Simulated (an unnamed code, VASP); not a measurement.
**Two plane-wave programs on Ta2N**

The input POSCAR:

```
Ta2N
1.0
    3.1128615060      0.0000000000      0.0000000000
   -1.5564307530      2.6958171426      0.0000000000
    0.0000000000      0.0000000000      4.8698410000
Ta N
2 1
Direct
    0.3333333333      0.6666666667      0.2547110000
    0.6666666667      0.3333333333      0.7452890000
    0.0000000000      0.0000000000      0.0000000000
```

File INCAR.step1:

```
SYSTEM = Ta2N
  ALGO = Normal
  EDIFF = 1E-5
  ENCUT = 770
  GGA = PE
  GGA_COMPAT = .False.
  ISMEAR = -1
  LASPH = .True.
  LCHARG = .False.
  LREAL = .False.
  LWAVE = .True.
  NBANDS = 22
  NELM = 120
  PREC = Accurate
  SIGMA = 0.05
```

Contents of INCAR.step2:

```
SYSTEM = Ta2N
  ALGO = Normal
  EDIFF = 1E-6
  ENCUT = 770
  GGA_COMPAT = .False.
  ISIF = 2
  ISMEAR = -1
  ISTART = 1
  LASPH = .True.
  LCHARG = .False.
  LMIXTAU = .True.
  LREAL = .False.
  LWAVE = .False.
  METAGGA = R2SCAN
  NBANDS = 22
  NELM = 120
  PREC = Accurate
  SIGMA = 0.05
```

The input KPOINTS:

```
k-points
0
Gamma
  10 10 6
  0 0 0
```

File input.yaml:

```yaml
crystal:
  lattice:
    - [3.112861506, 0.0, 0.0]
    - [-1.556430753, 2.6958171426, 0.0]
    - [0.0, 0.0, 4.869841]
  atoms:
    - { symbol: Ta, position: [0.3333333333, 0.6666666667, 0.254711] }
    - { symbol: Ta, position: [0.6666666667, 0.3333333333, 0.745289] }
    - { symbol: "N", position: [0.0, 0.0, 0.0] }
hamiltonian:
  xc: r2scan
  pseudopotentials: { kind: paw }
kpoints:
  mp_grid: { grid: [10, 10, 6] }
  band_path:
    path:
      - [[0.0, 0.0, 0.0], [0.5, 0.0, 0.0], [0.3333333333, 0.3333333333, 0.0], [0.0, 0.0, 0.0], [0.0, 0.0, 0.5], [0.5, 0.0, 0.5], [0.3333333333, 0.3333333333, 0.5], [0.0, 0.0, 0.5]]
      - [[0.5, 0.0, 0.5], [0.5, 0.0, 0.0]]
      - [[0.3333333333, 0.3333333333, 0.0], [0.3333333333, 0.3333333333, 0.5]]
    npoints: 14
scf:
  occupations: { method: fermi_dirac, width: 0.05 }
  n_extra_bands: 7
output:
  forces: true
  stress: true
  eigenvalues: true
  fatbands: true
```

Alike in both runs: functional r2SCAN; k mesh 10 × 10 × 6; occupations fermi-dirac, width 0.05 eV; no spin polarisation.

```csv
,VASP,unnamed code
version,VASP 6.6.1,unnamed code
potentials or method,"VASP PAW PBE potentials, release 64 (Ta_sv_GW, N)",unnamed-code PAW
plane-wave cutoff (eV),770,500
valence electrons in the cell,31,31
task,single point,band structure
```

```csv
,VASP,unnamed code,unnamed code less VASP
gap on the k mesh at the Fermi level (eV),none,none,-
pressure (GPa),-5.5,-5.3,+0.20
"traceless stress, the component that is largest in VASP (GPa)",1.85,1.89,+0.043
rms of the force components (eV/Å),0.068,0.048,-0.0200
```

VASP's potentials were made for PBE, not for r2SCAN. Atom by atom the forces differ by 0.020 eV/Å (rms over components). A gap of «none» marks a metal or a gap that the smearing closes.

Spin-orbit coupling is off throughout.

Time and hardware:

|  | VASP | unnamed code |
| --- | --- | --- |
| wall time | not given | 8.5 s |
| run on | 1 core | 2 threads |
| processor | Intel Xeon 6975P-C (Granite Rapids) | Arm Neoverse V1 |
| launch command | `mpirun -np 1 vasp_std > vasp.out` | `dft run input.yaml --threads 2 --pin off --max-ram 5632MiB --backend cpu --events-out ev --progress --plain --runs-dir out` |

Each run was timed once on a host shared with other jobs, which can slow it. A time includes anything else that the run computed. The unnamed code was a development build.
